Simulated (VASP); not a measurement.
# Be2S (R-3m) in VASP: notebook

The runs below take Be2S through relaxation of cell and atoms, single point, with PBE.

Program: VASP 6.6.1. These are calculated values, not measurements. Logs are shortened: lines on timing, memory, paths and dates and some standing lists are left out, and cuts for length are marked.

## (1) The cell of the first run

The structure is trigonal, space group R-3m (No. 166). Conventional cell: a = 3.300 Å, b = 3.300 Å, c = 11.550 Å, α = 90.00°, β = 90.00°, γ = 120.00°. Within 2.8 Å of Be (site symmetry 3m) lie 3 S at 2.10 Å and 4 Be at 2.10 to 2.59 Å. Within 2.8 Å of S (site symmetry -3m) lie 6 Be at 2.10 Å.

## (2) Relaxation of cell and atoms, PBE

INCAR

```
ALGO     = Normal         # electronic algorithm
EDIFF    = 1E-7           # SCF threshold, eV
EDIFFG   = -0.08          # ionic threshold
ENCUT    = 600            # plane-wave cutoff, eV
GGA      = PE             # functional
GGA_COMPAT= False        
IBRION   = 2              # ionic algorithm
ISIF     = 3              # what is computed and relaxed
ISMEAR   = 0              # smearing method
LASPH    = True           # aspherical terms in the spheres
LCHARG   = False          # write CHGCAR
LREAL    = False          # projectors in reciprocal space
LWAVE    = False          # write WAVECAR
NELM     = 120            # most SCF steps
NELMIN   = 4            
NSW      = 36             # ionic steps
PREC     = Accurate       # precision mode
SIGMA    = 0.2            # smearing width, eV
```

KPOINTS

```
k-points
0
Gamma
  7 7 7
```

POSCAR

```
Be2S
1.0
    1.6500000000      0.9526279400      3.8500000000
   -1.6500000000      0.9526279400      3.8500000000
    0.0000000000     -1.9052558900      3.8500000000
Be S
2 1
Direct
    0.4090000000      0.4090000000      0.4090000000
    0.5910000000      0.5910000000      0.5910000000
    0.0000000000      0.0000000000      0.0000000000
```

Potentials or basis: VASP PAW PBE potentials, release 64 (Be, S).

On the command line:

```
> cat potpaw_PBE.64/Be/POTCAR potpaw_PBE.64/S/POTCAR > POTCAR
> mpirun -np 1 vasp_std > vasp.out
```

OUTCAR:

```text
EDIFF = 1E-7
   EDIFFG = -0.08
   ENCUT = 600
   GGA = PE
   IBRION = 2
   ISIF = 3
   ISMEAR = 0
   LASPH = True
   LREAL = False
   NELM = 120
   NELMIN = 4
   NSW = 36
   PREC = Accurate

 ion  position               nearest neighbor table
   1  0.409  0.409  0.409-   3 2.10   3 2.10   3 2.10   2 2.10
   2  0.591  0.591  0.591-   3 2.10   3 2.10   3 2.10   1 2.10
   3  0.000  0.000  0.000-   2 2.10   1 2.10   2 2.10   2 2.10   1 2.10   1 2.10

  LATTYP: Found a trigonal (rhomboedric) cell.
 ALAT       =     4.2956373208
 COS(alpha) =     0.7049180332

  Lattice vectors:

 A1 = (   1.6500000000,   0.9526279400,   3.8500000000)
 A2 = (  -1.6500000000,   0.9526279400,   3.8500000000)
 A3 = (   0.0000000000,  -1.9052558900,   3.8500000000)

Analysis of symmetry for initial positions (statically):
=====================================================================
 Subroutine PRICEL returns:
 Original cell was already a primitive cell.

 Routine SETGRP: Setting up the symmetry group for a
 trigonal (rhombohedral) supercell.

 Subroutine GETGRP returns: Found 12 space group operations
 (whereof 12 operations were pure point group operations)
 out of a pool of 12 trial point group operations.

The static configuration has the point symmetry D_3d.

Analysis of symmetry for dynamics (positions and initial velocities):
=====================================================================
 Subroutine PRICEL returns:
 Original cell was already a primitive cell.

 Routine SETGRP: Setting up the symmetry group for a
 trigonal (rhombohedral) supercell.

 Subroutine GETGRP returns: Found 12 space group operations
 (whereof 12 operations were pure point group operations)
 out of a pool of 12 trial point group operations.

The dynamic configuration has the point symmetry D_3d.

 Subroutine INISYM returns: Found 12 space group operations
 (whereof 12 operations are pure point group operations),
 and found     1 'primitive' translations

----------------------------------------------------------------------------------------

                                     Primitive cell

  volume of cell :      36.3094

  direct lattice vectors                    reciprocal lattice vectors
     1.650000000  0.952627940  3.850000000     0.303030303  0.174954627  0.086580087
    -1.650000000  0.952627940  3.850000000    -0.303030303  0.174954627  0.086580087
     0.000000000 -1.905255890  3.850000000     0.000000000 -0.349909254  0.086580086

  length of vectors
     4.295637321  4.295637321  4.295637322     0.360461645  0.360461645  0.360461645

  position of ions in fractional coordinates (direct lattice)
     0.409000000  0.409000000  0.409000000
     0.591000000  0.591000000  0.591000000
     0.000000000  0.000000000  0.000000000

  ion indices of the primitive-cell ions
[... 68 lines left out ...]
   ISTART =      0    job   : 0-new  1-cont  2-samecut
   ICHARG =      2    charge: 1-file 2-atom 10-const
   ISPIN  =      1    spin polarized calculation?
   LNONCOLLINEAR =      F non collinear calculations
   LSORBIT =      F    spin-orbit coupling
   LASPH  =      T    aspherical Exc in radial PAW
   ENCUT  =  600.0 eV  44.10 Ry    6.64 a.u.   8.58  8.58  8.58*2*pi/ulx,y,z
   NELM   =    120;   NELMIN=  4; NELMDL= -5     # of ELM steps
   EDIFF  = 0.1E-06   stopping-criterion for ELM
   LREAL  =      F    real-space projection
   EDIFFG = -.8E-01   stopping-criterion for IOM
   NSW    =     36    number of steps for IOM
   IBRION =      2    ionic relax: 0-MD 1-quasi-New 2-CG
   NFREE  =      1    steps in history (QN), initial steepest desc. (CG)
   ISIF   =      3    stress and relaxation
   ISYM   =      2    0-nonsym 1-usesym 2-fastsym
   POTIM  = 0.5000    time-step for ionic-motion
   TEBEG  =    0.0;   TEEND  =   0.0 temperature during run
   PSTRESS=    0.0 pullay stress
   NELECT =      10.0000    total number of electrons
   NUPDOWN=      -1.0000    fix difference up-down
   EMIN   =  10.00;   EMAX   =-10.00  energy-range for DOS
   EFERMI =   0.00;   METHOD = LEGACY
   ISMEAR =     0;   SIGMA  =   0.20  broadening in eV -4-tet -1-fermi 0-gaus
   EFERMI_NEDOS =   21; number of points for ismear=-14 and -15
   IALGO  =     38    algorithm
   IMIX   =      4    mixing-type and parameters
     AMIX     =   0.40;   BMIX     =  1.00
     AMIX_MAG =   1.60;   BMIX_MAG =  1.00
  volume/ion in A,a.u.               =      12.10        81.68
  Fermi-wavevector in a.u.,A,eV,Ry     =   1.065128  2.012800 15.435774  1.134497
  Thomas-Fermi vector in A             =   2.200669
   LORBIT       =      0    0 simple, 1 ext, 2 COOP (PROOUT), +10 PAW based schemes
   GGA     = PE    functional components
   LHFCALC =     F    Hartree Fock is set to
   AEXX    =    0.0000 exact exchange contribution
   IVDW    =     0    specifies the selected vdW correction
   LEPSILON=     F    determine dielectric tensor
   LRPA    =     F    only Hartree local field effects (RPA)
 conjugate gradient relaxation of ions
 non-spin polarized calculation
 Gauss-broadening in eV      SIGMA  =   0.20
  energy-cutoff  :      600.00
  volume of cell :       36.31
 maximum number of plane-waves:      1251
   NGX = 17   NGY = 17   NGZ = 17

--------------------------------------- Ionic step        1  -------------------------------------------

 number of electron      10.0000000 magnetization

 number of electron       9.9999999 magnetization

 Free energy of the ion-electron system (eV)
  ---------------------------------------------------
  ext. energy  EPLUGINS =         0.00000000
  ---------------------------------------------------
  free energy    TOTEN  =       -10.75703745 eV

  energy without entropy =      -10.74043438  energy(sigma->0) =      -10.74873591

 E-fermi :   7.0737     XC(G=0): -10.0119

 val. band max:        7.0393648490   @ k =   0.4286   0.0000   0.0000
 cond. band min:       7.1857501465   @ k =  -0.4286   0.4286   0.2857
 fundamental gap:      0.1463852975
 Fermi energy:         7.0737207305

 k-point     1 :       0.0000    0.0000    0.0000
  band No.  band energies     occupation
      1     -10.4893      2.00000
      2       1.2158      2.00000
      3       2.6711      2.00000
      4       2.6711      2.00000
      5       3.8554      2.00000
      6       8.6459      0.00000
      7       8.6459      0.00000
      8       9.0625      0.00000
      9      14.4449      0.00000
[... 534 lines left out ...]
--------------------------------------- Ionic step        8  -------------------------------------------

 number of electron       9.9999999 magnetization

 Free energy of the ion-electron system (eV)
  ---------------------------------------------------
  ext. energy  EPLUGINS =         0.00000000
  ---------------------------------------------------
  free energy    TOTEN  =       -11.34049781 eV

  energy without entropy =      -11.33613429  energy(sigma->0) =      -11.33831605

 E-fermi :   5.1163     XC(G=0):  -9.5026

 val. band max:        4.9589272954   @ k =  -0.4286   0.4286   0.4286
 cond. band min:       5.2751818048   @ k =  -0.2857   0.1429   0.1429
 fundamental gap:      0.3162545094
 Fermi energy:         5.1163074930

 k-point     1 :       0.0000    0.0000    0.0000
  band No.  band energies     occupation
      1     -10.7236      2.00000
      2      -0.8123      2.00000
      3       1.4867      2.00000
      4       2.9634      2.00000
      5       2.9634      2.00000
      6       8.7883      0.00000
      7       9.4087      0.00000
      8       9.4087      0.00000
      9      12.2975      0.00000
[... 306 lines left out ...]
  FREE ENERGIE OF THE ION-ELECTRON SYSTEM (eV)
  ---------------------------------------------------
  free  energy   TOTEN  =       -11.3404978107 eV

  energy  without entropy=      -11.3361342851  energy(sigma->0) =      -11.33831605

 reached required accuracy - stopping structural energy minimisation
```

Run time: 3.9 min. Hardware: 1 thread of Intel Xeon 8481C, shared host; peak memory 0.21 GiB.

Results:

```
Free energy                           : -11.3405 eV
Relaxed volume                        : 14.00 Å³/atom
Relaxed cell                          : a = 4.921 Å, b = 4.921 Å, c = 4.921 Å, α = 38.77°, β = 38.77°, γ = 38.77°
Space group after relaxing (to 0.1 Å) : R-3m (No. 166)
Energy gained by relaxing             : 194.5 meV/atom
Ionic steps                           : 8
Pressure after relaxing               : 0.1 GPa
Largest force after relaxing          : 0.045 eV/Å
Band gap on the k mesh                : 0.32 eV (least direct gap 0.55 eV)
```

Forces in eV/Å, atoms in the order of the input:
```
Be   0.000  0.000 -0.045
Be   0.000  0.000  0.045
S    0.000  0.000  0.000
```

Step by step:
```csv
step,energy change (eV),largest force (eV/Å),pressure (GPa),volume (Å³)
1,0.0000,1.4277,12.77,36.31
2,-0.3259,0.4288,1.08,41.62
3,-0.3344,0.2132,-0.58,42.86
4,-0.4323,0.2564,-1.68,43.67
5,-0.5119,0.3041,-5.18,45.78
6,-0.5335,0.0346,-3.73,44.96
7,-0.5359,0.0839,-4.01,45.12
8,-0.5835,0.0453,0.12,42.01
```

Final structure:
```yaml
crystal:
  lattice:
    - [1.63343, 0.94306, 4.54517]
    - [-1.63343, 0.94306, 4.54517]
    - [0.00000, -1.88613, 4.54517]
  atoms:
    - { symbol: Be, position: [0.42268, 0.42268, 0.42268] }
    - { symbol: Be, position: [0.57732, 0.57732, 0.57732] }
    - { symbol: S, position: [0.00000, 0.00000, 0.00000] }
```

Caveat: the volume moved by over 15 % at a fixed basis, so the end points are rough; the relaxation stopped at a loose force limit of 0.08 eV/Å, so its end isn't a converged minimum.

## (3) Single point, PBE

This run uses another cell than the first one, of 14.01 Å³/atom.

INCAR

```
SYSTEM = Be2S
  PREC = Accurate
  ENCUT = 600
  EDIFF = 1E-6
  ISMEAR = 0
  SIGMA = 0.2
  LREAL = .False.
  LASPH = .True.
  NELM = 120
  ALGO = Normal
  ISIF = 2
  LWAVE = .False.
  LCHARG = .True.
  GGA = PE
  LELF = .True.
  LVHAR = .True.
  NBANDS = 12
  GGA_COMPAT = .False.
```

KPOINTS

```
regular mesh
0
Gamma
  7 7 7
  0 0 0
```

POSCAR

```
Be2S
1.0
    1.6415712440      0.9477615977      4.5022458961
   -1.6415712440      0.9477615977      4.5022458961
    0.0000000000     -1.8955232012      4.5022458948
Be S
2 1
Direct
    0.4221279023      0.4221279023      0.4221279023
    0.5778720977      0.5778720977      0.5778720977
    0.0000000000      0.0000000000      0.0000000000
```

Potentials or basis: VASP PAW PBE potentials, release 64 (Be, S).

On the command line:

```
> cat potpaw_PBE.64/Be/POTCAR potpaw_PBE.64/S/POTCAR > POTCAR
> mpirun -np 1 vasp_std > vasp.out
```

Run time: 31 s. Hardware: 1 thread of Intel Xeon 8481C, shared host; peak memory 0.23 GiB.

The run converged. Its results:

```yaml
Free_energy: -11.3425 eV
Pressure: 0.2 GPa
Largest_force: 0.031 eV/Å
Band_gap_on_the_k_mesh: 0.27 eV (least direct gap 0.60 eV)
```

Forces in eV/Å, atoms in the order of the input:
```
Be   0.000  0.000  0.031
Be   0.000  0.000 -0.031
S    0.000  0.000  0.000
```

Stress tensor (GPa, compression positive):
```
0.08 0.00 0.00
0.00 0.08 0.00
0.00 0.00 0.52
```

Levels at points of the mesh, in eV from the valence-band top:
```csv
k point,band 3,band 4,band 5,band 6,band 7,band 8
"(0.00, 0.00, 0.00)",-3.50,-2.25,-2.25,3.53,4.18,4.18
```

A k mesh can miss the band edges.
